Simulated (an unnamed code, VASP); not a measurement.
# One calculation of KNb3O, two programs

INCAR

```
SYSTEM = KNb3O
ALGO     = Normal         ! electronic algorithm
EDIFF    = 1E-6           ! SCF threshold, eV
EDIFFG   = -0.04          ! ionic threshold
ENCUT    = 600            ! plane-wave cutoff, eV
GGA      = PE             ! functional
IBRION   = 2              ! ionic algorithm
ISIF     = 3              ! what is computed and relaxed
ISMEAR   = 0              ! smearing method
ISPIN    = 2              ! spin polarisation
LASPH    = .True.         ! aspherical terms in the spheres
LCHARG   = .False.        ! write CHGCAR
LMAXMIX  = 4              ! l up to which the mixer works
LORBIT   = 11             ! projections on sites
LREAL    = .False.        ! projectors in reciprocal space
LWAVE    = .False.        ! write WAVECAR
MAGMOM   = 0.04 -0.07 -0.07 0.97 -0.09 ! initial moments
NELM     = 150            ! most SCF steps
NSW      = 90             ! ionic steps
PREC     = Accurate       ! precision mode
SIGMA    = 0.1            ! smearing width, eV
```

KPOINTS

```
k-points
0
Gamma
  4 4 4
  0 0 0
```

File POSCAR:

```
KNb3O
1.0
    2.6509030200     -3.9534160700      0.0000000000
    2.6509030200      3.9534160700      0.0000000000
    0.0000000000      0.0000000000      5.0995269300
K Nb O
1 3 1
Direct
    0.5000000000      0.5000000000      0.0000000000
    0.1469929600      0.8530070400      0.0000000000
    0.8530070400      0.1469929600      0.0000000000
    0.5000000000      0.5000000000      0.5000000000
    0.0000000000      0.0000000000      0.5000000000
```

Input for the unnamed code:

```yaml
crystal:
  lattice:
    - [2.65090302, -3.95341607, 0.0]
    - [2.65090302, 3.95341607, 0.0]
    - [0.0, 0.0, 5.09952693]
  atoms:
    - { symbol: K, position: [0.5, 0.5, 0.0] }
    - { symbol: Nb, position: [0.14699296, 0.85300704, 0.0] }
    - { symbol: Nb, position: [0.85300704, 0.14699296, 0.0] }
    - { symbol: Nb, position: [0.5, 0.5, 0.5] }
    - { symbol: O, position: [0.0, 0.0, 0.5] }
basis:
  ecutwfc: 420
kpoints:
  mp_grid: { grid: [4, 4, 4] }
hamiltonian:
  xc: pbe
scf:
  occupations: { method: gaussian, width: 0.1 }
  lower_state_search: "off"
output:
  forces: true
  stress: true
  eigenvalues: true
  populations: true
magnetization:
  spin_polarized: true
relax:
  adjacent_minimum: "off"
  f_tol: 0.04
  max_steps: 70
  cell: { stress_tol: 0.4 }
```

Alike in both runs: task relaxation of cell and atoms; functional PBE; k mesh 4 × 4 × 4; occupations gaussian, width 0.1 eV; collinear spin.

|  | VASP | unnamed code |
| --- | --- | --- |
| version | VASP 6.6.1 | unnamed code |
| potentials or method | VASP PAW PBE potentials, release 64 (K_sv, Nb_sv, O), cutoff 600 eV | scalar-relativistic, plane waves, PAW |
| valence electrons in the cell | 54 | 54 |

```csv
,VASP,unnamed code,unnamed code less VASP
"gap on the k mesh at the Fermi level, each at its own relaxed structure (eV)",none,none,-
net moment per atom (μB),0.00,0.50,+0.503
size of the moment on the site where the two differ most (μB),0.00,0.88,+0.881
relaxed volume (Å³/atom),26.03,41.92,+15.893
relaxed length of the cell vector where the two differ most in proportion (Å),5.976,8.074,+2.0983
```

The net moments are unlike, so the other rows may belong to different states. Site moments also hang on the region over which each program counts them. A gap of «none» marks a metal or a gap that the smearing closes. The unnamed code's warnings: cell relax basis refresh, no starting moments.

Noted on VASP's run: the volume moved by over 15 %.

Time and hardware:

|  | unnamed code | VASP |
| --- | --- | --- |
| wall time | 5.2 min | not given |
| run on | 1 thread | 1 core |
| processor | Intel Xeon 6975P-C (Granite Rapids) | Intel Xeon 6975P-C (Granite Rapids) |
| launch command | `dft run input.yaml --threads 1 --pin off --max-ram 2560MiB --backend cpu --events-out ev --progress --plain --runs-dir out` | `mpirun -np 1 vasp_std > vasp.out` |

Each time is that of a single run on a shared host, so it is rough. The unnamed code's time covers its whole relaxation, of 37 steps. The unnamed code was a development build. These times show the scale of the cost.
